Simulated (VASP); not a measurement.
# Ni (I4/mmm) in VASP: a run that goes wrong, beside a sound one

A flawed run on Ni and a sound one for comparison.

Everything below comes from runs of VASP 6.6.1. Logs are shortened: lines on timing, memory, paths and dates and some standing lists are left out, and cuts for length are marked.

**1. The cell of the first run**

The structure is tetragonal, space group I4/mmm (No. 139). Conventional cell: a = 2.457 Å, b = 2.457 Å, c = 3.440 Å, α = 90.00°, β = 90.00°, γ = 90.00°. Ni (site symmetry 4/mmm) has 12 Ni at 2.45 to 2.46 Å within 3.2 Å.

**2. A run with an altered input**

INCAR reads:

```
METAGGA = LAK
ISPIN = 2
MAGMOM = 1
LORBIT = 11
ISMEAR = -5
SIGMA = 0.07
LWAVE = F
LCHARG = F
ISIF = 2
PREC = Accurate
LASPH = T
LREAL = F
ALGO = Normal
EDIFF = 1E-6
NELM = 78
GGA_COMPAT = F
ENCUT = 350
LMAXMIX = 4
LMIXTAU = T
```

KPOINTS reads:

```
Automatic mesh
0
Gamma
  1 1 1
  0 0 0
```

POSCAR reads:

```
Ni
1.0
    0.0000000000      1.7375729330      1.7201972037
    1.7375729330      0.0000000000      1.7201972037
    1.7375729330      1.7375729330      0.0000000000
Ni
1
Direct
    0.0000000000      0.0000000000      0.0000000000
```

Potentials or basis: VASP PAW PBE potentials, release 64 (Ni).

The run is started by

```console
$ cat potpaw_PBE.64/Ni/POTCAR > POTCAR
$ mpirun -np 2 vasp_std > vasp.out
```

OUTCAR:

```text
METAGGA = LAK
   ISPIN = 2
   LORBIT = 11
   ISMEAR = -5
   ISIF = 2
   PREC = Accurate
   LASPH = T
   LREAL = F
   EDIFF = 1E-6
   NELM = 78
   ENCUT = 350

|       ---->  I REFUSE TO CONTINUE WITH THIS SICK JOB ... BYE!!! <----       |
|                                                                             |
 -----------------------------------------------------------------------------
```

On the terminal:

```text
POSCAR found type information on POSCAR Ni
 POSCAR found :  1 types and       1 ions
[... 25 lines left out ...]

1
1
```

stdout:

```text
POSCAR found type information on POSCAR Ni
 POSCAR found :  1 types and       1 ions
 scaLAPACK will be used
 -----------------------------------------------------------------------------
|                                                                             |
|                                                                             |
[... 17 lines left out ...]
|                                                                             |
|       ---->  I REFUSE TO CONTINUE WITH THIS SICK JOB ... BYE!!! <----       |
|                                                                             |
 -----------------------------------------------------------------------------

1
1
```

It took 2.4 s on 2 MPI ranks of Intel Xeon 6975P-C (Granite Rapids), shared host.

The program refused the input. The input was made wrong on purpose: tetrahedra on too few k points (ISMEAR = -5; KPAR = left out; k = 1 × 1 × 1).

**3. Single point, LAK, collinear spin, ferromagnetic start (cell strained by -1.0% along z)**

INCAR reads:

```
METAGGA = LAK
ISPIN = 2
MAGMOM = 1
LORBIT = 11
ISMEAR = 0
SIGMA = 0.04
LWAVE = F
LCHARG = F
ISIF = 2
PREC = Accurate
LASPH = T
LREAL = F
ALGO = Normal
EDIFF = 1E-6
NELM = 200
GGA_COMPAT = F
ENCUT = 680
LMAXMIX = 4
LMIXTAU = T
KPAR = 2
```

KPOINTS reads:

```
Automatic mesh
0
Gamma
  26 26 26
  0 0 0
```

POSCAR is that of step 2.

Potentials or basis: VASP PAW PBE potentials, release 64 (Ni).

The run is started by

```console
$ cat potpaw_PBE.64/Ni/POTCAR > POTCAR
$ mpirun -np 2 vasp_std > vasp.out
```

It took 12 min on 2 MPI ranks of Intel Xeon 6975P-C (Granite Rapids), shared host; peak memory 0.43 GiB.

Results (log left out):

```yaml
Free_energy: 8.8520 eV
Pressure: 16.2 GPa
Net_moment: 0.78 μB per cell
Site_moments: Ni +0.81 μB
Valence_electrons_inside_the_program's_atomic_spheres: Ni 9.44
```

Stress tensor (GPa, compression positive):
```
15.69  0.00  0.00
 0.00 15.69  0.00
 0.00  0.00 17.11
```

Levels at points of the mesh, in eV from the Fermi level:
Spin up:
| k point | band 4 | band 5 | band 6 | band 7 | band 8 | band 9 |
| --- | --- | --- | --- | --- | --- | --- |
| (0.00, 0.00, 0.00) | -3.41 | -2.15 | -2.08 | 24.26 | 29.15 | 29.15 |
| (0.50, 0.00, 0.00) | -1.52 | -1.49 | -0.43 | 5.94 | 22.69 | 26.35 |
| (0.50, 0.50, 0.00) | -1.42 | -1.39 | 2.86 | 9.78 | 15.77 | 15.77 |
Spin down:
```csv
k point,band 1,band 2,band 3,band 4,band 5,band 6,band 7,band 8,band 9,band 10
"(0.00, 0.00, 0.00)",-10.55,-1.71,-1.71,-1.64,-1.18,-1.10,23.98,29.40,29.40,29.59
"(0.50, 0.00, 0.00)",-5.11,-2.25,-2.18,-1.24,0.20,0.22,6.65,22.72,26.66,27.03
"(0.50, 0.50, 0.00)",-5.21,-4.05,-0.34,0.68,0.68,1.88,10.14,15.57,15.57,20.24
```

Caveat: the cell differs from its parent crystal (cell strained by -1.0% along z); the cell stands under pressure; the PAW data sets were made with another functional, which shifts forces and pressure a little.
